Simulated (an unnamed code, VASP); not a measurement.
One calculation of MgO, two programs

```
Mg O
1.0
     0.00000    2.10217    2.10217
     2.10217    0.00000    2.10217
     2.10217    2.10217    0.00000
Mg O
1 1
Direct
  0.00000 0.00000 0.00000
  0.50000 0.50000 0.50000
```

Alike in both runs: functional r2SCAN; k mesh 16 × 16 × 16; occupations fermi-dirac, width 0.1 eV; no spin polarisation.

The unnamed code relaxed the structure, and its values are those at the end. VASP's run is a single point on that final structure, the one shown.

|  | VASP | unnamed code |
| --- | --- | --- |
| version | VASP 6.6.1 | unnamed code |
| potentials or method | VASP PAW PBE potentials, release 64 (Mg_sv, O) | PAW with the unnamed code's default frozen-core files, scalar-relativistic |
| plane-wave cutoff (eV) | 920 | 500 |
| valence electrons in the cell | 16 | 16 |

VASP gave:

* gap on the k mesh at the Fermi level (eV): 5.70
* pressure (GPa): 0.5

Which values does the unnamed code return?

gap on the k mesh at the Fermi level (eV): 5.68; pressure (GPa): 0.0.

VASP's potentials were made for PBE, not for r2SCAN.

Time and hardware:

- unnamed code: 18 s of wall time on 1 thread of an Arm Neoverse V1, started by `dft run input.yaml --threads 1 --pin off --max-ram 3072MiB --backend cpu --events-out ev --progress --plain --runs-dir out`.

Each time is that of a single run on a shared host, so it is rough. The unnamed code's time covers its whole relaxation, of 4 steps. The unnamed code was a development build. These times show the scale of the cost.
